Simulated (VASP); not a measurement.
A run of VASP 6.6.1:

Contents of INCAR:

```
  PREC = Accurate
  ENCUT = 500
  EDIFF = 1E-6
  ISMEAR = -1
  SIGMA = 0.1
  LREAL = F
  LASPH = T
  NELM = 120
  ALGO = Normal
  ISIF = 2
  LWAVE = F
  LCHARG = T
  GGA = PS
  IVDW = 12
  LELF = T
  LVHAR = T
  NBANDS = 30
  GGA_COMPAT = F
```

Contents of KPOINTS:

```
regular mesh
0
Gamma
  5 5 5
```

File POSCAR:

```
NaHg3
1.0
    4.6016302739      0.0000000000      0.0000000000
    0.0000000000      4.6016302739      0.0000000000
    0.0000000000      0.0000000000      4.6016302739
Na Hg
1 3
Direct
    0.0000000000      0.0000000000      0.0000000000
    0.0000000000      0.5000000000      0.5000000000
    0.5000000000      0.0000000000      0.5000000000
    0.5000000000      0.5000000000      0.0000000000
```

Potentials or basis: VASP PAW PBE potentials, release 64 (Na_pv, Hg).

The run is started by

```sh
$ cat potpaw_PBE.64/Na_pv/POTCAR potpaw_PBE.64/Hg/POTCAR > POTCAR
$ mpirun -np 1 vasp_std > vasp.out
```

Hardware: 1 thread of Intel Xeon 8481C, with other jobs on the host.

Question: Estimate the wall time of this run.

Answer: Run time: 20 s on 1 thread of Intel Xeon 8481C (shared host), peak memory 0.21 GiB. Counts: scf iterations 11, k points 10.
